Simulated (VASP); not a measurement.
# TiCo (Pm-3m) in VASP: single point with PBE

Aim: the single point of TiCo with PBE.

Program: VASP 6.6.1. These are calculated values, not measurements. Logs are shortened: lines on timing, memory, paths and dates and some standing lists are left out, and cuts for length are marked.

**1. The cell of the first run**

Symmetry: Pm-3m, No. 221, cubic system. The conventional cell has a = 2.972 Å, b = 2.972 Å, c = 2.972 Å, α = 90.00°, β = 90.00°, γ = 90.00°. Within 3.4 Å of Co (site symmetry m-3m) lie 8 Ti at 2.57 Å and 6 Co at 2.97 Å. Ti (site symmetry m-3m) has 8 Co at 2.57 Å and 6 Ti at 2.97 Å within 3.4 Å.

**2. Single point, PBE**

INCAR

```
SYSTEM = TiCo
PREC     = Accurate       ! precision mode
ENCUT    = 600            ! plane-wave cutoff, eV
EDIFF    = 1E-6           ! SCF threshold, eV
ISMEAR   = 0              ! smearing method
SIGMA    = 0.1            ! smearing width, eV
LREAL    = .False.        ! projectors in reciprocal space
LASPH    = .True.         ! aspherical terms in the spheres
NELM     = 120            ! most SCF steps
ALGO     = Normal         ! electronic algorithm
ISIF     = 2              ! what is computed and relaxed
LWAVE    = .False.        ! write WAVECAR
LCHARG   = .False.        ! write CHGCAR
GGA      = PE             ! functional
NBANDS   = 18             ! bands
GGA_COMPAT= .False.
```

KPOINTS

```
Automatic mesh
0
Gamma
  14 14 14
  0 0 0
```

POSCAR

```
TiCo
1.0
    2.9716371458      0.0000000000      0.0000000000
    0.0000000000      2.9716371458      0.0000000000
    0.0000000000      0.0000000000      2.9716371458
Co Ti
1 1
Direct
    0.0000000000      0.0000000000      0.0000000000
    0.5000000000      0.5000000000      0.5000000000
```

Potentials or basis: VASP PAW PBE potentials, release 64 (Co, Ti_sv).

Command:

```sh
cat potpaw_PBE.64/Co/POTCAR potpaw_PBE.64/Ti_sv/POTCAR > POTCAR
mpirun -np 1 vasp_std > vasp.out
```

OUTCAR:

```text
SYSTEM = TiCo
   PREC = Accurate
   ENCUT = 600
   EDIFF = 1E-6
   ISMEAR = 0
   LREAL = .False.
   LASPH = .True.
   NELM = 120
   ISIF = 2
   GGA = PE

 ion  position               nearest neighbor table
   1  0.000  0.000  0.000-   2 2.57   2 2.57   2 2.57   2 2.57   2 2.57   2 2.57   2 2.57   2 2.57

   2  0.500  0.500  0.500-   1 2.57   1 2.57   1 2.57   1 2.57   1 2.57   1 2.57   1 2.57   1 2.57

  LATTYP: Found a simple cubic cell.
 ALAT       =     2.9716371458

  Lattice vectors:

 A1 = (   2.9716371458,   0.0000000000,   0.0000000000)
 A2 = (   0.0000000000,   2.9716371458,   0.0000000000)
 A3 = (   0.0000000000,   0.0000000000,   2.9716371458)

Analysis of symmetry for initial positions (statically):
=====================================================================
 Subroutine PRICEL returns:
 Original cell was already a primitive cell.

 Routine SETGRP: Setting up the symmetry group for a
 simple cubic supercell.

 Subroutine GETGRP returns: Found 48 space group operations
 (whereof 48 operations were pure point group operations)
 out of a pool of 48 trial point group operations.

The static configuration has the point symmetry O_h .

Analysis of symmetry for dynamics (positions and initial velocities):
=====================================================================
 Subroutine PRICEL returns:
 Original cell was already a primitive cell.

 Routine SETGRP: Setting up the symmetry group for a
 simple cubic supercell.

 Subroutine GETGRP returns: Found 48 space group operations
 (whereof 48 operations were pure point group operations)
 out of a pool of 48 trial point group operations.

The dynamic configuration has the point symmetry O_h .

 Subroutine INISYM returns: Found 48 space group operations
 (whereof 48 operations are pure point group operations),
 and found     1 'primitive' translations

----------------------------------------------------------------------------------------

                                     Primitive cell

  volume of cell :      26.2414

  direct lattice vectors                    reciprocal lattice vectors
     2.971637146  0.000000000  0.000000000     0.336514840  0.000000000  0.000000000
     0.000000000  2.971637146  0.000000000     0.000000000  0.336514840  0.000000000
     0.000000000  0.000000000  2.971637146     0.000000000  0.000000000  0.336514840

  length of vectors
     2.971637146  2.971637146  2.971637146     0.336514840  0.336514840  0.336514840

  position of ions in fractional coordinates (direct lattice)
     0.000000000  0.000000000  0.000000000
     0.500000000  0.500000000  0.500000000

  ion indices of the primitive-cell ions
   primitive index   ion index
                 1           1
                 2           2

----------------------------------------------------------------------------------------

 KPOINTS: Automatic mesh

Automatic generation of k-mesh.
 Grid dimensions read from file:
 generate k-points for:   14   14   14

 Generating k-lattice:

  Cartesian coordinates                     Fractional coordinates (reciprocal lattice)
     0.024036774  0.000000000  0.000000000     0.071428571  0.000000000  0.000000000
     0.000000000  0.024036774  0.000000000     0.000000000  0.071428571  0.000000000
     0.000000000  0.000000000  0.024036774     0.000000000  0.000000000  0.071428571

  Length of vectors
     0.024036774  0.024036774  0.024036774

  Shift w.r.t. Gamma in fractional coordinates (k-lattice)
     0.000000000  0.000000000  0.000000000

 Subroutine IBZKPT returns following result:
 ===========================================

 Found    120 irreducible k-points:

 Following reciprocal coordinates:
            Coordinates               Weight
  0.000000  0.000000  0.000000      1.000000
  0.071429  0.000000  0.000000      6.000000
  0.142857  0.000000  0.000000      6.000000
  0.214286  0.000000  0.000000      6.000000
  0.285714  0.000000  0.000000      6.000000
  0.357143  0.000000  0.000000      6.000000
[... 16 lines left out ...]
  0.285714  0.214286  0.000000     24.000000
  0.357143  0.214286  0.000000     24.000000
 [... further k-points ...]
   k-points           NKPTS =    120   k-points in BZ     NKDIM =    120   number of bands    NBANDS=     18
   number of dos      NEDOS =    301   number of ions     NIONS =      2
   total plane-waves  NPLWV =  13824
   dimension x,y,z NGX =    24 NGY =   24 NGZ =   24
   dimension x,y,z NGXF=    48 NGYF=   48 NGZF=   48
   ions per type =               1   1
   NGX,Y,Z   is equivalent  to a cutoff of  13.43, 13.43, 13.43 a.u.
   NGXF,Y,Z  is equivalent  to a cutoff of  26.85, 26.85, 26.85 a.u.
 SYSTEM =  TiCo
   PREC   = accura    normal or accurate (medium, high low for compatibility)
   ISTART =      0    job   : 0-new  1-cont  2-samecut
   ICHARG =      2    charge: 1-file 2-atom 10-const
   ISPIN  =      1    spin polarized calculation?
   LNONCOLLINEAR =      F non collinear calculations
   LSORBIT =      F    spin-orbit coupling
   LASPH  =      T    aspherical Exc in radial PAW
   ENCUT  =  600.0 eV  44.10 Ry    6.64 a.u.   5.94  5.94  5.94*2*pi/ulx,y,z
   NELM   =    120;   NELMIN=  2; NELMDL= -5     # of ELM steps
   EDIFF  = 0.1E-05   stopping-criterion for ELM
   LREAL  =      F    real-space projection
   EDIFFG = 0.1E-04   stopping-criterion for IOM
   NSW    =      0    number of steps for IOM
   IBRION =     -1    ionic relax: 0-MD 1-quasi-New 2-CG
   NFREE  =      0    steps in history (QN), initial steepest desc. (CG)
   ISIF   =      2    stress and relaxation
   ISYM   =      2    0-nonsym 1-usesym 2-fastsym
   POTIM  = 0.5000    time-step for ionic-motion
   TEBEG  =    0.0;   TEEND  =   0.0 temperature during run
   PSTRESS=    0.0 pullay stress
   NELECT =      21.0000    total number of electrons
   NUPDOWN=      -1.0000    fix difference up-down
   EMIN   =  10.00;   EMAX   =-10.00  energy-range for DOS
   EFERMI =   0.00;   METHOD = LEGACY
   ISMEAR =     0;   SIGMA  =   0.10  broadening in eV -4-tet -1-fermi 0-gaus
   EFERMI_NEDOS =   21; number of points for ismear=-14 and -15
   IALGO  =     38    algorithm
   IMIX   =      4    mixing-type and parameters
     AMIX     =   0.40;   BMIX     =  1.00
     AMIX_MAG =   1.60;   BMIX_MAG =  1.00
  volume/ion in A,a.u.               =      13.12        88.54
  Fermi-wavevector in a.u.,A,eV,Ry     =   1.519913  2.872220 31.431315  2.310136
  Thomas-Fermi vector in A             =   2.628835
   LORBIT       =      0    0 simple, 1 ext, 2 COOP (PROOUT), +10 PAW based schemes
   GGA     = PE    functional components
   LHFCALC =     F    Hartree Fock is set to
   AEXX    =    0.0000 exact exchange contribution
   IVDW    =     0    specifies the selected vdW correction
   LEPSILON=     F    determine dielectric tensor
   LRPA    =     F    only Hartree local field effects (RPA)
 non-spin polarized calculation
 Gauss-broadening in eV      SIGMA  =   0.10
  energy-cutoff  :      600.00
  volume of cell :       26.24
 maximum number of plane-waves:       912
 NGX is ok and might be reduce to    24
   NGX = 11   NGY = 11   NGZ = 11

 number of electron      20.9999986 magnetization

 Free energy of the ion-electron system (eV)
  ---------------------------------------------------
  ext. energy  EPLUGINS =         0.00000000
  ---------------------------------------------------
  free energy    TOTEN  =       -15.64346287 eV

  energy without entropy =      -15.62747481  energy(sigma->0) =      -15.63546884

 E-fermi :  10.0979     XC(G=0): -12.6497

 val. band max:       10.0866732509   @ k =   0.4286   0.2857   0.2143
 cond. band min:      10.1036410058   @ k =   0.4286   0.2857   0.1429
 fundamental gap:      0.0169677549
 Fermi energy:        10.0979126999

 k-point     1 :       0.0000    0.0000    0.0000
  band No.  band energies     occupation
      1     -47.0880      2.00000
      2     -23.1752      2.00000
      3     -23.1752      2.00000
      4     -23.1752      2.00000
      5       2.3764      2.00000
      6       6.2845      2.00000
[... 10 lines left out ...]
     17      19.1784      0.00000
     18      19.1784      0.00000

 k-point     2 :       0.0714    0.0000    0.0000
  band No.  band energies     occupation
      1     -47.0863      2.00000
      2     -23.1911      2.00000
      3     -23.1741      2.00000
      4     -23.1741      2.00000
      5       2.4792      2.00000
      6       6.3308      2.00000
[... 10 lines left out ...]
     17      19.4225      0.00000
     18      19.4225      0.00000

 k-point     3 :       0.1429    0.0000    0.0000
  band No.  band energies     occupation
      1     -47.0817      2.00000
      2     -23.2354      2.00000
      3     -23.1709      2.00000
      4     -23.1709      2.00000
      5       2.7819      2.00000
      6       6.4620      2.00000
[... 10 lines left out ...]
     17      20.0905      0.00000
     18      20.0905      0.00000

 k-point     4 :       0.2143    0.0000    0.0000
  band No.  band energies     occupation
      1     -47.0749      2.00000
      2     -23.2989      2.00000
      3     -23.1663      2.00000
      4     -23.1663      2.00000
      5       3.2677      2.00000
      6       6.6362      2.00000
[... 375 lines left out ...]
      4     -23.1564      2.00000
      5       4.0504      2.00000
      6       6.8304      2.00000
[... 10 lines left out ...]
     17      18.6627      0.00000
     18      22.3628      0.00000

 k-point    23 :       0.2857    0.2143    0.0000
  band No.  band energies     occupation
      1     -47.0551      2.00000
      2     -23.3540      2.00000
      3     -23.2778      2.00000
      4     -23.1507      2.00000
      5       4.5868      2.00000
      6       6.8802      2.00000
[... 10 lines left out ...]
     17      19.0568      0.00000
     18      23.2638      0.00000

 k-point    24 :       0.3571    0.2143    0.0000
  band No.  band energies     occupation
      1     -47.0486      2.00000
      2     -23.4140      2.00000
      3     -23.2713      2.00000
      4     -23.1456      2.00000
      5       5.1772      2.00000
      6       6.8431      2.00000
[... 10 lines left out ...]
     17      19.8072      0.00000
     18      23.8815      0.00000

 [... further k-points ...]
[... 5 lines left out ...]
  --------------------------------------------------------------------------------------
  -------------------------------------------------------------------------------------
  Total       -0.0804380     -0.0804380     -0.0804380      0.0000000      0.0000000     -0.0000000
  in kB       -4.9111668     -4.9111668     -4.9111668      0.0000000      0.0000000     -0.0000000
  external PRESSURE =      -4.9111668 kB  Pullay stress =       0.0000000 kB

 VOLUME and BASIS-vectors are now :
 -----------------------------------------------------------------------------
  energy-cutoff  :      600.00
  volume of cell :       26.24
      direct lattice vectors                 reciprocal lattice vectors
     2.971637146  0.000000000  0.000000000     0.336514840  0.000000000  0.000000000
     0.000000000  2.971637146  0.000000000     0.000000000  0.336514840  0.000000000
     0.000000000  0.000000000  2.971637146     0.000000000  0.000000000  0.336514840

 POSITION                                       TOTAL-FORCE (eV/Angst)
 -----------------------------------------------------------------------------------
      0.00000      0.00000      0.00000         0.000000      0.000000      0.000000
      1.48582      1.48582      1.48582         0.000000      0.000000      0.000000
 -----------------------------------------------------------------------------------
    total drift:                                0.000000      0.000000     -0.000000

  FREE ENERGIE OF THE ION-ELECTRON SYSTEM (eV)
  ---------------------------------------------------
  free  energy   TOTEN  =       -15.6434628682 eV

  energy  without entropy=      -15.6274748069  energy(sigma->0) =      -15.63546884
```

Run time: 84 s. Hardware: 1 thread of Intel Xeon 8259CL, shared host; peak memory 0.2 GiB.

What came out:

- Free energy: -15.6435 eV
- Pressure: -0.5 GPa
- Band gap on the k mesh: zero (an odd number of electrons rules out a gap without spin polarisation)

Caveat: the run has no spin polarisation.
